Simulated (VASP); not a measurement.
# SnGeP6 (Fm-3m) in VASP: single point with PBE

Aim: the single point of SnGeP6 with PBE.

All numbers are computed with VASP 6.6.1; they aren't measurements. Logs are shortened: lines on timing, memory, paths and dates and some standing lists are left out, and cuts for length are marked.

### Step 1. The cell of the first run

The structure is cubic, space group Fm-3m (No. 225). Conventional cell: a = 9.929 Å, b = 9.929 Å, c = 9.929 Å, α = 90.00°, β = 90.00°, γ = 90.00°. Within 3.5 Å of Sn (site symmetry m-3m) lie 6 P at 2.62 Å. Within 3.1 Å of Ge (site symmetry m-3m) lie 6 P at 2.34 Å. P (site symmetry 4mm) has 1 Ge at 2.34 Å and 1 Sn at 2.62 Å within 3.1 Å.

The cell was generated, and may not be a known phase.

### Step 2. Single point, PBE

INCAR

```
  ALGO = Normal
  EDIFF = 1E-6
  ENCUT = 500
  GGA = PE
  GGA_COMPAT = F
  ISIF = 2
  ISMEAR = 0
  LASPH = T
  LCHARG = T
  LELF = T
  LREAL = F
  LVHAR = T
  LWAVE = F
  NBANDS = 39
  NELM = 120
  PREC = Accurate
  SIGMA = 0.2
```

KPOINTS

```
k-points
0
Gamma
  3 3 3
```

POSCAR

```
SnGeP6
1.0
    0.0000000000      4.9645356150      4.9645356150
    4.9645356150      0.0000000000      4.9645356150
    4.9645356150      4.9645356150      0.0000000000
Sn Ge P
1 1 6
Direct
    0.5000000000      0.5000000000      0.5000000000
    0.0000000000      0.0000000000      0.0000000000
    0.7641383660      0.2358616340      0.7641383660
    0.2358616340      0.2358616340      0.7641383660
    0.2358616340      0.7641383660      0.2358616340
    0.2358616340      0.7641383660      0.7641383660
    0.7641383660      0.2358616340      0.2358616340
    0.7641383660      0.7641383660      0.2358616340
```

Potentials or basis: VASP PAW PBE potentials, release 64 (Sn_d, Ge_d, P).

Launch:

```
> cat potpaw_PBE.64/Sn_d/POTCAR potpaw_PBE.64/Ge_d/POTCAR potpaw_PBE.64/P/POTCAR > POTCAR
> mpirun -np 1 vasp_std > vasp.out
```

OUTCAR:

```text
EDIFF = 1E-6
   ENCUT = 500
   GGA = PE
   ISIF = 2
   ISMEAR = 0
   LASPH = T
   LREAL = F
   NELM = 120
   PREC = Accurate

 ion  position               nearest neighbor table
   1  0.500  0.500  0.500-   3 2.62   4 2.62   5 2.62   6 2.62   7 2.62   8 2.62
   2  0.000  0.000  0.000-   3 2.34   4 2.34   5 2.34   6 2.34   7 2.34   8 2.34
   3  0.764  0.236  0.764-   2 2.34   1 2.62
   4  0.236  0.236  0.764-   2 2.34   1 2.62
   5  0.236  0.764  0.236-   2 2.34   1 2.62
   6  0.236  0.764  0.764-   2 2.34   1 2.62
   7  0.764  0.236  0.236-   2 2.34   1 2.62
   8  0.764  0.764  0.236-   2 2.34   1 2.62

  LATTYP: Found a face centered cubic cell.
 ALAT       =     9.9290712300

  Lattice vectors:

 A1 = (   0.0000000000,   4.9645356150,   4.9645356150)
 A2 = (   4.9645356150,   0.0000000000,   4.9645356150)
 A3 = (   4.9645356150,   4.9645356150,   0.0000000000)

Analysis of symmetry for initial positions (statically):
=====================================================================
 Subroutine PRICEL returns:
 Original cell was already a primitive cell.

 Routine SETGRP: Setting up the symmetry group for a
 face centered cubic supercell.

 Subroutine GETGRP returns: Found 48 space group operations
 (whereof 48 operations were pure point group operations)
 out of a pool of 48 trial point group operations.

The static configuration has the point symmetry O_h .

Analysis of symmetry for dynamics (positions and initial velocities):
=====================================================================
 Subroutine PRICEL returns:
 Original cell was already a primitive cell.

 Routine SETGRP: Setting up the symmetry group for a
 face centered cubic supercell.

 Subroutine GETGRP returns: Found 48 space group operations
 (whereof 48 operations were pure point group operations)
 out of a pool of 48 trial point group operations.

The dynamic configuration has the point symmetry O_h .

 Subroutine INISYM returns: Found 48 space group operations
 (whereof 48 operations are pure point group operations),
 and found     1 'primitive' translations

----------------------------------------------------------------------------------------

                                     Primitive cell

  volume of cell :     244.7180

  direct lattice vectors                    reciprocal lattice vectors
     0.000000000  4.964535615  4.964535615    -0.100714355  0.100714355  0.100714355
     4.964535615  0.000000000  4.964535615     0.100714355 -0.100714355  0.100714355
     4.964535615  4.964535615  0.000000000     0.100714355  0.100714355 -0.100714355

  length of vectors
     7.020913598  7.020913598  7.020913598     0.174442379  0.174442379  0.174442379

  position of ions in fractional coordinates (direct lattice)
     0.500000000  0.500000000  0.500000000
     0.000000000  0.000000000  0.000000000
     0.764138366  0.235861634  0.764138366
     0.235861634  0.235861634  0.764138366
     0.235861634  0.764138366  0.235861634
     0.235861634  0.764138366  0.764138366
     0.764138366  0.235861634  0.235861634
     0.764138366  0.764138366  0.235861634

  ion indices of the primitive-cell ions
   primitive index   ion index
                 1           1
                 2           2
                 3           3
                 4           4
                 5           5
                 6           6
                 7           7
                 8           8

----------------------------------------------------------------------------------------

 KPOINTS: k-points

Automatic generation of k-mesh.
 Grid dimensions read from file:
 generate k-points for:    3    3    3

 Generating k-lattice:

  Cartesian coordinates                     Fractional coordinates (reciprocal lattice)
    -0.033571452  0.033571452  0.033571452     0.333333333  0.000000000  0.000000000
     0.033571452 -0.033571452  0.033571452     0.000000000  0.333333333  0.000000000
     0.033571452  0.033571452 -0.033571452     0.000000000  0.000000000  0.333333333

  Length of vectors
     0.058147460  0.058147460  0.058147460

  Shift w.r.t. Gamma in fractional coordinates (k-lattice)
     0.000000000  0.000000000  0.000000000

 Subroutine IBZKPT returns following result:
 ===========================================

 Found      4 irreducible k-points:

 Following reciprocal coordinates:
            Coordinates               Weight
  0.000000  0.000000  0.000000      1.000000
  0.333333  0.000000  0.000000      8.000000
  0.333333  0.333333  0.000000      6.000000
 -0.333333  0.333333  0.000000     12.000000
   k-points           NKPTS =      4   k-points in BZ     NKDIM =      4   number of bands    NBANDS=     39
   number of dos      NEDOS =    301   number of ions     NIONS =      8
   total plane-waves  NPLWV = 157464
   dimension x,y,z NGX =    54 NGY =   54 NGZ =   54
   dimension x,y,z NGXF=   108 NGYF=  108 NGZF=  108
   ions per type =               1   1   6
   NGX,Y,Z   is equivalent  to a cutoff of  12.79, 12.79, 12.79 a.u.
   NGXF,Y,Z  is equivalent  to a cutoff of  25.57, 25.57, 25.57 a.u.
 SYSTEM =  unknown system
   PREC   = accura    normal or accurate (medium, high low for compatibility)
   ISTART =      0    job   : 0-new  1-cont  2-samecut
   ICHARG =      2    charge: 1-file 2-atom 10-const
   ISPIN  =      1    spin polarized calculation?
   LNONCOLLINEAR =      F non collinear calculations
   LSORBIT =      F    spin-orbit coupling
   LASPH  =      T    aspherical Exc in radial PAW
   ENCUT  =  500.0 eV  36.75 Ry    6.06 a.u.  12.80 12.80 12.80*2*pi/ulx,y,z
   NELM   =    120;   NELMIN=  2; NELMDL= -5     # of ELM steps
   EDIFF  = 0.1E-05   stopping-criterion for ELM
   LREAL  =      F    real-space projection
   EDIFFG = 0.1E-04   stopping-criterion for IOM
   NSW    =      0    number of steps for IOM
   IBRION =     -1    ionic relax: 0-MD 1-quasi-New 2-CG
   NFREE  =      0    steps in history (QN), initial steepest desc. (CG)
   ISIF   =      2    stress and relaxation
   ISYM   =      2    0-nonsym 1-usesym 2-fastsym
   POTIM  = 0.5000    time-step for ionic-motion
   TEBEG  =    0.0;   TEEND  =   0.0 temperature during run
   PSTRESS=    0.0 pullay stress
   NELECT =      58.0000    total number of electrons
   NUPDOWN=      -1.0000    fix difference up-down
   EMIN   =  10.00;   EMAX   =-10.00  energy-range for DOS
   EFERMI =   0.00;   METHOD = LEGACY
   ISMEAR =     0;   SIGMA  =   0.20  broadening in eV -4-tet -1-fermi 0-gaus
   EFERMI_NEDOS =   21; number of points for ismear=-14 and -15
   IALGO  =     38    algorithm
   IMIX   =      4    mixing-type and parameters
     AMIX     =   0.40;   BMIX     =  1.00
     AMIX_MAG =   1.60;   BMIX_MAG =  1.00
  volume/ion in A,a.u.               =      30.59       206.43
  Fermi-wavevector in a.u.,A,eV,Ry     =   1.013123  1.914525 13.965269  1.026418
  Thomas-Fermi vector in A             =   2.146273
   LORBIT       =      0    0 simple, 1 ext, 2 COOP (PROOUT), +10 PAW based schemes
   GGA     = PE    functional components
   LHFCALC =     F    Hartree Fock is set to
   AEXX    =    0.0000 exact exchange contribution
   IVDW    =     0    specifies the selected vdW correction
   LEPSILON=     F    determine dielectric tensor
   LRPA    =     F    only Hartree local field effects (RPA)
 non-spin polarized calculation
 Gauss-broadening in eV      SIGMA  =   0.20
  energy-cutoff  :      500.00
  volume of cell :      244.72
 maximum number of plane-waves:      6253
 NGX is ok and might be reduce to    54

 number of electron      57.9999988 magnetization

 Free energy of the ion-electron system (eV)
  ---------------------------------------------------
  ext. energy  EPLUGINS =         0.00000000
  ---------------------------------------------------
  free energy    TOTEN  =       -29.34703418 eV

  energy without entropy =      -29.22579273  energy(sigma->0) =      -29.28641345

 E-fermi :   2.1247     XC(G=0):  -7.9647

 val. band max:        2.0720130436   @ k =  -0.3333   0.3333   0.0000
 cond. band min:       2.2160904410   @ k =   0.3333   0.3333   0.0000
 fundamental gap:      0.1440773973
 Fermi energy:         2.1247476425

 k-point     1 :       0.0000    0.0000    0.0000
  band No.  band energies     occupation
      1     -22.7890      2.00000
      2     -22.7890      2.00000
      3     -22.7100      2.00000
      4     -22.7100      2.00000
      5     -22.7100      2.00000
      6     -19.4765      2.00000
[... 31 lines left out ...]
     38       4.9226      0.00000
     39       6.4428      0.00000

 k-point     2 :       0.3333    0.0000    0.0000
  band No.  band energies     occupation
      1     -22.7890      2.00000
      2     -22.7890      2.00000
      3     -22.7100      2.00000
      4     -22.7100      2.00000
      5     -22.7100      2.00000
      6     -19.4766      2.00000
[... 31 lines left out ...]
     38       7.0243      0.00000
     39       7.3160      0.00000

 k-point     3 :       0.3333    0.3333    0.0000
  band No.  band energies     occupation
      1     -22.7890      2.00000
      2     -22.7890      2.00000
      3     -22.7100      2.00000
      4     -22.7100      2.00000
      5     -22.7100      2.00000
      6     -19.4767      2.00000
[... 31 lines left out ...]
     38       5.9259      0.00000
     39       7.4924      0.00000

 k-point     4 :      -0.3333    0.3333    0.0000
  band No.  band energies     occupation
      1     -22.7890      2.00000
      2     -22.7890      2.00000
      3     -22.7100      2.00000
      4     -22.7100      2.00000
      5     -22.7100      2.00000
      6     -19.4767      2.00000
[... 31 lines left out ...]
     38       7.1857      0.00000
     39       8.0103      0.00000

------------------------ aborting loop because EDIFF is reached ----------------------------------------

  FORCE on cell =-STRESS in cart. coord.  units (eV):
  Direction    XX          YY          ZZ          XY          YZ          ZX
  --------------------------------------------------------------------------------------
  -------------------------------------------------------------------------------------
  Total       -0.3357777     -0.3357777     -0.3357777      0.0000000     -0.0000000      0.0000000
  in kB       -2.1983487     -2.1983487     -2.1983487      0.0000000     -0.0000000      0.0000000
  external PRESSURE =      -2.1983487 kB  Pullay stress =       0.0000000 kB

 VOLUME and BASIS-vectors are now :
 -----------------------------------------------------------------------------
  energy-cutoff  :      500.00
  volume of cell :      244.72
      direct lattice vectors                 reciprocal lattice vectors
     0.000000000  4.964535615  4.964535615    -0.100714355  0.100714355  0.100714355
     4.964535615  0.000000000  4.964535615     0.100714355 -0.100714355  0.100714355
     4.964535615  4.964535615  0.000000000     0.100714355  0.100714355 -0.100714355

 POSITION                                       TOTAL-FORCE (eV/Angst)
 -----------------------------------------------------------------------------------
      4.96454      4.96454      4.96454         0.000000      0.000000      0.000000
      0.00000      0.00000      0.00000         0.000000      0.000000      0.000000
      4.96454      7.58718      4.96454         0.000000     -0.002563      0.000000
      4.96454      4.96454      2.34189         0.000000      0.000000      0.002563
      4.96454      2.34189      4.96454         0.000000      0.002563      0.000000
      7.58718      4.96454      4.96454        -0.002563      0.000000      0.000000
      2.34189      4.96454      4.96454         0.002563      0.000000      0.000000
      4.96454      4.96454      7.58718         0.000000      0.000000     -0.002563
 -----------------------------------------------------------------------------------
    total drift:                                0.000000      0.000000      0.000000

  FREE ENERGIE OF THE ION-ELECTRON SYSTEM (eV)
  ---------------------------------------------------
  free  energy   TOTEN  =       -29.3470341767 eV

  energy  without entropy=      -29.2257927292  energy(sigma->0) =      -29.28641345
```

Wall time 1.7 min (1 thread of Intel Xeon 8481C, shared host); peak memory 0.4 GiB.

Results:

| Property | Result |
| --- | --- |
| Free energy | -29.3470 eV |
| Pressure | -0.2 GPa |
| Band gap on the k mesh | zero (bands 29 and 30 overlap by 0.22 eV) |

Forces on the atoms (eV/Å):
```
Sn   0.000  0.000  0.000
Ge   0.000  0.000  0.000
P    0.000 -0.003  0.000
P    0.000  0.000  0.003
P    0.000  0.003  0.000
P   -0.003  0.000  0.000
P    0.003  0.000  0.000
P    0.000  0.000 -0.003
```

Caveat: the k points lie up to 0.37 Å⁻¹ apart; spin-orbit coupling is left out, which moves the levels of the heavy elements.

The gap in the log of VASP goes by the Fermi energy; the results here count the filled bands.